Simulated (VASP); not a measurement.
Set up this calculation in VASP 6.6.1, as the native input.

```yaml
Task: single point
Functional: PBE
Potentials_or_basis: VASP PAW PBE potentials, release 64 (As, I)
Cutoff: 520 eV
k_mesh: 10 × 10 × 14
Occupations: gaussian, width 0.1 eV
Spin: no spin polarisation
Dipole_correction: no
Further_INCAR_settings: ALGO = Normal; EDIFF = 1e-06; NBANDS = 19
```

The structure of As3I lies in POSCAR:

```
As3I
1.0
    5.1098446581      0.0000000000      0.0000000000
    0.0000000000      5.1098446581      0.0000000000
    0.0000000000      0.0000000000      3.4441503418
As I
3 1
Direct
    0.0000000000      0.5000000000      0.5000000000
    0.5000000000      0.0000000000      0.5000000000
    0.5000000000      0.5000000000      0.0000000000
    0.0000000000      0.0000000000      0.0000000000
```

These files were run (other wordings do the same):

INCAR

```
PREC = Accurate
ENCUT = 520
EDIFF = 1E-6
ISMEAR = 0
SIGMA = 0.1
LREAL = False
LASPH = True
NELM = 100
ALGO = Normal
ISIF = 2
LWAVE = False
LCHARG = False
GGA = PE
NBANDS = 19
```

KPOINTS

```
regular mesh
0
Gamma
  10 10 14
```

Potentials or basis: VASP PAW PBE potentials, release 64 (As, I).

Launch:

```console
$ cat potpaw_PBE.64/As/POTCAR potpaw_PBE.64/I/POTCAR > POTCAR
$ mpirun -np 1 vasp_std > vasp.out
```

It gave:

The pressure is 0.0 GPa and the band gap on the k mesh is zero (bands 11 and 12 overlap by 3.37 eV).

Caveat: spin-orbit coupling is left out, which moves the levels of the heavy elements.

It took 3.5 min on 1 thread of Intel(R) Xeon(R) Platinum 8488C (Sapphire Rapids), on a shared host, peak memory 0.4 GiB.
